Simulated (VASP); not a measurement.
# CaF2 in VASP: notebook

Runs on CaF2. Level: PBEsol. Tasks: single point.

Program: VASP 6.6.1. These are calculated values, not measurements. Logs are shortened: lines on timing, memory, paths and dates and some standing lists are left out, and cuts for length are marked.

**1. The cell of the first run**

The cell holds layers a few Å apart, 6 atoms: a = 3.862 Å, b = 3.862 Å, c = 9.428 Å, α = 65.82°, β = 65.82°, γ = 60.00°.

**2. Single point, PBEsol**

File INCAR:

```
ALGO = Normal
EDIFF = 1E-6
ENCUT = 520
GGA = PS
GGA_COMPAT = F
ISIF = 2
ISMEAR = 1
LASPH = T
LCHARG = F
LREAL = F
LWAVE = F
NBANDS = 33
NELM = 120
NELMDL = -8
PREC = Accurate
SIGMA = 0.0846
```

File KPOINTS:

```
k-points
0
Gamma
  4 4 4
```

File POSCAR:

```
CaF2
1.0
    0.0000000000      2.7310000000      2.7310000000
    2.7310000000      0.0000000000      2.7310000000
    6.6167005384      6.6167005384     -1.1547005384
Ca F
2 4
Direct
    0.0000000000      0.0000000000      0.0000000000
    0.0802538493      0.0802538493      0.3796192261
    0.2700634623      0.2700634623      0.0949048065
    0.8101903870      0.8101903870      0.2847144196
    0.3503173116      0.3503173116      0.4745240326
    0.8904442362      0.8904442362      0.6643336457
```

Potentials or basis: VASP PAW PBE potentials, release 64 (Ca_sv, F).

Run with:

```console
> cat potpaw_PBE.64/Ca_sv/POTCAR potpaw_PBE.64/F/POTCAR > POTCAR
> mpirun -np 1 vasp_std > vasp.out
```

OUTCAR:

```text
EDIFF = 1E-6
   ENCUT = 520
   GGA = PS
   ISIF = 2
   ISMEAR = 1
   LASPH = T
   LREAL = F
   NELM = 120
   NELMDL = -8
   PREC = Accurate

 ion  position               nearest neighbor table
   1  0.000  0.000  0.000-   3 2.37   3 2.37   3 2.37   4 2.37
   2  0.080  0.080  0.380-   4 2.37   5 2.37   4 2.37   4 2.37   5 2.37   5 2.37   3 2.37   6 2.37

   3  0.270  0.270  0.095-   1 2.37   1 2.37   1 2.37   2 2.37
   4  0.810  0.810  0.285-   2 2.37   2 2.37   2 2.37   1 2.37
   5  0.350  0.350  0.475-   2 2.37   2 2.37   2 2.37
   6  0.890  0.890  0.664-   2 2.37

  LATTYP: Found a trigonal (rhomboedric) cell.
 ALAT       =     8.6010501314
 COS(alpha) =     0.8991814511

  Lattice vectors:

 A1 = (   6.6167005384,   3.8857005384,  -3.8857005384)
 A2 = (   3.8857005384,   3.8857005384,  -6.6167005384)
 A3 = (   3.8857005384,   6.6167005384,  -3.8857005384)

Analysis of symmetry for initial positions (statically):
=====================================================================
 Subroutine PRICEL returns:
 Original cell was already a primitive cell.

 Routine SETGRP: Setting up the symmetry group for a
 trigonal (rhombohedral) supercell.

 Subroutine GETGRP returns: Found  6 space group operations
 (whereof  6 operations were pure point group operations)
 out of a pool of 12 trial point group operations.

The static configuration has the point symmetry C_3v.

Analysis of symmetry for dynamics (positions and initial velocities):
=====================================================================
 Subroutine PRICEL returns:
 Original cell was already a primitive cell.

 Routine SETGRP: Setting up the symmetry group for a
 trigonal (rhombohedral) supercell.

 Subroutine GETGRP returns: Found  6 space group operations
 (whereof  6 operations were pure point group operations)
 out of a pool of 12 trial point group operations.

The dynamic configuration has the point symmetry C_3v.

 Subroutine INISYM returns: Found  6 space group operations
 (whereof  6 operations are pure point group operations),
 and found     1 'primitive' translations

----------------------------------------------------------------------------------------

                                     Primitive cell

  volume of cell :     107.3117

  direct lattice vectors                    reciprocal lattice vectors
     0.000000000  2.731000000  2.731000000    -0.168389995  0.197776245  0.168389995
     2.731000000  0.000000000  2.731000000     0.197776245 -0.168389995  0.168389995
     6.616700538  6.616700538 -1.154700538     0.069501872  0.069501872 -0.069501872

  length of vectors
     3.862217239  3.862217239  9.428403118     0.309557464  0.309557464  0.120380774

  position of ions in fractional coordinates (direct lattice)
     0.000000000  0.000000000  0.000000000
     0.080253849  0.080253849  0.379619226
     0.270063462  0.270063462  0.094904806
     0.810190387  0.810190387  0.284714420
     0.350317312  0.350317312  0.474524033
     0.890444236  0.890444236  0.664333646

  ion indices of the primitive-cell ions
   primitive index   ion index
                 1           1
                 2           2
                 3           3
                 4           4
                 5           5
                 6           6

----------------------------------------------------------------------------------------

 KPOINTS: k-points

Automatic generation of k-mesh.
 Grid dimensions read from file:
 generate k-points for:    4    4    4

 Generating k-lattice:

  Cartesian coordinates                     Fractional coordinates (reciprocal lattice)
    -0.042097499  0.049444061  0.042097499     0.250000000  0.000000000  0.000000000
     0.049444061 -0.042097499  0.042097499     0.000000000  0.250000000  0.000000000
     0.017375468  0.017375468 -0.017375468     0.000000000  0.000000000  0.250000000

  Length of vectors
     0.077389366  0.077389366  0.030095193

  Shift w.r.t. Gamma in fractional coordinates (k-lattice)
     0.000000000  0.000000000  0.000000000

 Subroutine IBZKPT returns following result:
 ===========================================

 Found     13 irreducible k-points:

 Following reciprocal coordinates:
            Coordinates               Weight
  0.000000  0.000000  0.000000      1.000000
  0.250000  0.000000  0.000000      6.000000
  0.500000  0.000000  0.000000      3.000000
  0.250000  0.250000  0.000000      6.000000
  0.500000  0.250000  0.000000      6.000000
 -0.250000  0.250000  0.000000      6.000000
  0.000000  0.000000  0.250000      2.000000
  0.250000  0.000000  0.250000      6.000000
  0.500000  0.000000  0.250000      6.000000
 -0.250000  0.000000  0.250000      6.000000
  0.500000  0.250000  0.250000     12.000000
  0.000000  0.000000  0.500000      1.000000
  0.500000  0.000000  0.500000      3.000000
   k-points           NKPTS =     13   k-points in BZ     NKDIM =     13   number of bands    NBANDS=     33
   number of dos      NEDOS =    301   number of ions     NIONS =      6
   total plane-waves  NPLWV =  63000
   dimension x,y,z NGX =    30 NGY =   30 NGZ =   70
   dimension x,y,z NGXF=    60 NGYF=   60 NGZF=  140
   ions per type =               2   4
   NGX,Y,Z   is equivalent  to a cutoff of  12.91, 12.91, 12.34 a.u.
   NGXF,Y,Z  is equivalent  to a cutoff of  25.83, 25.83, 24.69 a.u.
 SYSTEM =  unknown system
   PREC   = accura    normal or accurate (medium, high low for compatibility)
   ISTART =      0    job   : 0-new  1-cont  2-samecut
   ICHARG =      2    charge: 1-file 2-atom 10-const
   ISPIN  =      1    spin polarized calculation?
   LNONCOLLINEAR =      F non collinear calculations
   LSORBIT =      F    spin-orbit coupling
   LASPH  =      T    aspherical Exc in radial PAW
   ENCUT  =  520.0 eV  38.22 Ry    6.18 a.u.   7.18  7.18 17.53*2*pi/ulx,y,z
   NELM   =    120;   NELMIN=  2; NELMDL= -8     # of ELM steps
   EDIFF  = 0.1E-05   stopping-criterion for ELM
   LREAL  =      F    real-space projection
   EDIFFG = 0.1E-04   stopping-criterion for IOM
   NSW    =      0    number of steps for IOM
   IBRION =     -1    ionic relax: 0-MD 1-quasi-New 2-CG
   NFREE  =      0    steps in history (QN), initial steepest desc. (CG)
   ISIF   =      2    stress and relaxation
   ISYM   =      2    0-nonsym 1-usesym 2-fastsym
   POTIM  = 0.5000    time-step for ionic-motion
   TEBEG  =    0.0;   TEEND  =   0.0 temperature during run
   PSTRESS=    0.0 pullay stress
   NELECT =      48.0000    total number of electrons
   NUPDOWN=      -1.0000    fix difference up-down
   EMIN   =  10.00;   EMAX   =-10.00  energy-range for DOS
   EFERMI =   0.00;   METHOD = LEGACY
   ISMEAR =     1;   SIGMA  =   0.08  broadening in eV -4-tet -1-fermi 0-gaus
   EFERMI_NEDOS =   21; number of points for ismear=-14 and -15
   IALGO  =     38    algorithm
   IMIX   =      4    mixing-type and parameters
     AMIX     =   0.40;   BMIX     =  1.00
     AMIX_MAG =   1.60;   BMIX_MAG =  1.00
  volume/ion in A,a.u.               =      17.89       120.70
  Fermi-wavevector in a.u.,A,eV,Ry     =   1.252006  2.365948 21.327378  1.567518
  Thomas-Fermi vector in A             =   2.385926
   LORBIT       =      0    0 simple, 1 ext, 2 COOP (PROOUT), +10 PAW based schemes
   GGA     = PS    functional components
   LHFCALC =     F    Hartree Fock is set to
   AEXX    =    0.0000 exact exchange contribution
   IVDW    =     0    specifies the selected vdW correction
   LEPSILON=     F    determine dielectric tensor
   LRPA    =     F    only Hartree local field effects (RPA)
 non-spin polarized calculation
 Methfessel and Paxton  Order N= 1 SIGMA  =   0.08
  energy-cutoff  :      520.00
  volume of cell :      107.31
 maximum number of plane-waves:      2910
 NGX is ok and might be reduce to    30
   NGX = 15   NGY = 15   NGZ = 35

 number of electron      47.9999994 magnetization

 Free energy of the ion-electron system (eV)
  ---------------------------------------------------
  ext. energy  EPLUGINS =         0.00000000
  ---------------------------------------------------
  free energy    TOTEN  =       -31.53425941 eV

  energy without entropy =      -31.54166486  energy(sigma->0) =      -31.53672789

 E-fermi :   0.1466     XC(G=0):  -8.4874

 val. band max:        0.0930305291   @ k =   0.5000   0.0000   0.0000
 cond. band min:       0.7315331332   @ k =   0.0000   0.0000   0.0000
 fundamental gap:      0.6385026041
 Fermi energy:         0.1465681756

 k-point     1 :       0.0000    0.0000    0.0000
  band No.  band energies     occupation
      1     -42.1327      2.00000
      2     -37.4014      2.00000
      3     -25.1453      2.00000
      4     -23.2081      2.00000
      5     -23.2081      2.00000
      6     -23.1302      2.00000
[... 25 lines left out ...]
     32       7.5571      0.00000
     33       7.5571      0.00000

 k-point     2 :       0.2500    0.0000    0.0000
  band No.  band energies     occupation
      1     -42.1247      2.00000
      2     -37.3898      2.00000
      3     -25.2618      2.00000
      4     -23.2869      2.00000
      5     -23.2273      2.00000
      6     -22.9803      2.00000
[... 25 lines left out ...]
     32       7.5993      0.00000
     33       7.7859      0.00000

 k-point     3 :       0.5000    0.0000    0.0000
  band No.  band energies     occupation
      1     -42.1167      2.00000
      2     -37.3781      2.00000
      3     -25.3712      2.00000
      4     -23.3023      2.00000
      5     -23.2465      2.00000
      6     -22.9026      2.00000
[... 25 lines left out ...]
     32       6.8227      0.00000
     33       8.1357      0.00000

 k-point     4 :       0.2500    0.2500    0.0000
  band No.  band energies     occupation
      1     -42.1247      2.00000
      2     -37.3898      2.00000
      3     -25.2617      2.00000
      4     -23.2868      2.00000
      5     -23.2273      2.00000
      6     -22.9804      2.00000
[... 277 lines left out ...]
     32       7.6576      0.00000
     33       7.8195      0.00000

 k-point    12 :       0.0000    0.0000    0.5000
  band No.  band energies     occupation
      1     -42.1327      2.00000
      2     -37.4014      2.00000
      3     -25.1453      2.00000
      4     -23.2080      2.00000
      5     -23.2080      2.00000
      6     -23.1301      2.00000
[... 25 lines left out ...]
     32       7.5578      0.00000
     33       7.5578      0.00000

 k-point    13 :       0.5000    0.0000    0.5000
  band No.  band energies     occupation
      1     -42.1167      2.00000
      2     -37.3781      2.00000
      3     -25.3709      2.00000
      4     -23.3021      2.00000
      5     -23.2465      2.00000
      6     -22.9028      2.00000
[... 25 lines left out ...]
     32       6.8413      0.00000
     33       8.1240      0.00000

------------------------ aborting loop because EDIFF is reached ----------------------------------------

  FORCE on cell =-STRESS in cart. coord.  units (eV):
  Direction    XX          YY          ZZ          XY          YZ          ZX
  --------------------------------------------------------------------------------------
  -------------------------------------------------------------------------------------
  Total       -3.6515828     -3.6515828     -3.6515828     -3.3014423      3.3014423      3.3014423
  in kB      -54.5186187    -54.5186187    -54.5186187    -49.2909733     49.2909733     49.2909733
  external PRESSURE =     -54.5186187 kB  Pullay stress =       0.0000000 kB

 VOLUME and BASIS-vectors are now :
 -----------------------------------------------------------------------------
  energy-cutoff  :      520.00
  volume of cell :      107.31
      direct lattice vectors                 reciprocal lattice vectors
     0.000000000  2.731000000  2.731000000    -0.168389995  0.197776245  0.168389995
     2.731000000  0.000000000  2.731000000     0.197776245 -0.168389995  0.168389995
     6.616700538  6.616700538 -1.154700538     0.069501872  0.069501872 -0.069501872

 POSITION                                       TOTAL-FORCE (eV/Angst)
 -----------------------------------------------------------------------------------
      0.00000      0.00000      0.00000        -0.046615     -0.046615      0.046615
      2.73100      2.73100      0.00000         2.045169      2.045169     -2.045169
      1.36550      1.36550      1.36550        -1.028773     -1.028773      1.028773
      4.09650      4.09650      4.09650        -1.150213     -1.150213      1.150213
      4.09650      4.09650      1.36550        -0.920171     -0.920171      0.920171
      6.82750      6.82750      4.09650         1.100604      1.100604     -1.100604
 -----------------------------------------------------------------------------------
    total drift:                               -0.000367     -0.000367      0.000297

  FREE ENERGIE OF THE ION-ELECTRON SYSTEM (eV)
  ---------------------------------------------------
  free  energy   TOTEN  =       -31.5342594089 eV

  energy  without entropy=      -31.5416648587  energy(sigma->0) =      -31.53672789
```

Run time: 2.4 min. Hardware: 1 thread of Intel Xeon 8259CL, shared host; peak memory 0.25 GiB.

Results:

| Quantity | Value |
| --- | --- |
| Free energy | -31.5343 eV |
| Largest force | 3.542 eV/Å |
| Band gap on the k mesh | 0.64 eV (least direct gap 0.66 eV) |

Forces on the atoms (eV/Å):
```
Ca  -0.047 -0.047  0.047
Ca   2.045  2.045 -2.045
F   -1.029 -1.029  1.029
F   -1.150 -1.150  1.150
F   -0.920 -0.920  0.920
F    1.101  1.101 -1.101
```

Caveat: the k points lie up to 0.47 Å⁻¹ apart; semilocal functionals underestimate gaps, and a narrow one can read as zero; the PAW data sets were made with another functional, which shifts forces and pressure a little.

**3. Single point, PBEsol**

This run uses another cell than the first one, of 22.19 Å³/atom.

File INCAR:

```
SYSTEM = CaF2
  ALGO = Normal
  EDIFF = 1E-6
  ENCUT = 520
  GGA = PS
  GGA_COMPAT = .False.
  ISIF = 2
  ISMEAR = 1
  LASPH = .True.
  LCHARG = .False.
  LREAL = .False.
  LWAVE = .False.
  NBANDS = 33
  NELM = 120
  NELMDL = -8
  PREC = Accurate
  SIGMA = 0.1
```

File KPOINTS:

```
k-points
0
Gamma
  4 4 4
  0 0 0
```

File POSCAR:

```
CaF2
1.0
    0.0000000000      2.7310000000      2.7310000000
    2.7310000000      0.0000000000      2.7310000000
    7.7714010768      7.7714010768     -2.3094010768
Ca F
2 4
Direct
    0.0000000000      0.0000000000      0.0000000000
    0.1293622444      0.1293622444      0.3059566334
    0.2823405611      0.2823405611      0.0764891584
    0.8470216833      0.8470216833      0.2294674751
    0.4117028055      0.4117028055      0.3824457918
    0.9763839276      0.9763839276      0.5354241085
```

Potentials or basis: VASP PAW PBE potentials, release 64 (Ca_sv, F).

Run with:

```console
> cat potpaw_PBE.64/Ca_sv/POTCAR potpaw_PBE.64/F/POTCAR > POTCAR
> mpirun -np 1 vasp_std > vasp.out
```

Run time: 4.2 min. Hardware: 1 thread of Intel Xeon 8259CL, shared host; peak memory 0.27 GiB.

It converged, with:

| Property | Result |
| --- | --- |
| Free energy | -29.1785 eV |
| Largest force | 3.549 eV/Å |
| Band gap on the k mesh | zero (bands 24 and 25 overlap by 0.03 eV) |

Forces in eV/Å, atoms in the order of the input:
```
Ca   1.027  1.027 -1.027
Ca   2.049  2.049 -2.049
F   -0.956 -0.956  0.956
F   -1.153 -1.153  1.153
F   -0.848 -0.848  0.848
F   -0.119 -0.119  0.119
```

Levels at points of the mesh, in eV from the Fermi level:
| k point | band 21 | band 22 | band 23 | band 24 | band 25 | band 26 | band 27 | band 28 |
| --- | --- | --- | --- | --- | --- | --- | --- | --- |
| (0.00, 0.00, 0.00) | -1.42 | -0.77 | -0.49 | -0.05 | -0.05 | 2.29 | 2.73 | 2.73 |
| (0.50, 0.00, 0.00) | -1.31 | -0.41 | -0.11 | -0.02 | 0.67 | 1.63 | 3.13 | 3.22 |
| (0.00, 0.00, 0.50) | -1.41 | -0.91 | -0.35 | -0.05 | -0.05 | 2.26 | 2.73 | 2.73 |
| (0.50, 0.00, 0.50) | -1.31 | -0.41 | -0.11 | -0.02 | 0.67 | 1.63 | 3.13 | 3.22 |

Caveat: the k points lie up to 0.47 Å⁻¹ apart; the PAW data sets were made with another functional, which shifts forces and pressure a little.
